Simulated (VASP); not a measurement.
A run of VASP 6.6.1 is set up as follows.

Contents of POSCAR:

```
ZnS
1.0
   -0.0651968772      2.6940858343      2.6940858343
    2.6940858343     -0.0651968772      2.6940858343
    2.6288889571      2.6288889571      0.0000000000
Zn S
1 1
Direct
   -0.0043065566     -0.0043065566      0.0043065566
    0.2543065566      0.2543065566      0.2456934434
```

INCAR.step1

```
SYSTEM = ZnS
  PREC = Accurate
  ENCUT = 520
  EDIFF = 1E-5
  ISMEAR = 0
  SIGMA = 0.01
  LREAL = .False.
  LASPH = .True.
  NELM = 60
  ALGO = Normal
  ISIF = 2
  LWAVE = .True.
  GGA = PE
  NBANDS = 16
  KPAR = 2
```

File INCAR.step2:

```
SYSTEM = ZnS
  PREC = Accurate
  ENCUT = 520
  EDIFF = 1E-6
  ISMEAR = 0
  SIGMA = 0.01
  LREAL = .False.
  LASPH = .True.
  NELM = 60
  ALGO = Normal
  ISIF = 2
  LWAVE = .False.
  LCHARG = .True.
  GGA = PE
  LHFCALC = .True.
  HFSCREEN = 0.2079
  PRECFOCK = Normal
  LVHAR = .True.
  ISTART = 1
  NBANDS = 16
  KPAR = 2
```

The input KPOINTS:

```
Automatic mesh
0
Gamma
  6 6 6
  0 0 0
```

Potentials or basis: VASP PAW PBE potentials, release 64 (Zn, S).

Command:

```bash
$ cat potpaw_PBE.64/Zn/POTCAR potpaw_PBE.64/S/POTCAR > POTCAR
$ cp INCAR.step1 INCAR
$ mpirun -np 2 vasp_std > vasp.out
$ cp INCAR.step2 INCAR
$ mpirun -np 2 vasp_std > vasp.out
```

Q: Predict the pressure.

A: 1.6 GPa.

Q: Predict the band gap on the k mesh.

A: 3.19 eV.

Q: What does it give for the largest force?

A: 0.011 eV/Å.

Forces in eV/Å, atoms in the order of the input:
```
Zn   0.000  0.000 -0.011
S    0.000  0.000  0.011
```

Caveat: the cell differs from its parent crystal (shear xy strain -4.8%); the PAW data sets were made with another functional, which shifts forces and pressure a little.

The HSE06 single point behind this (2 atoms in its input) needed 1.8 h of wall time on 2 MPI ranks of Intel Xeon Platinum 8259CL (Skylake/Cascade Lake). The host was shared with other jobs.
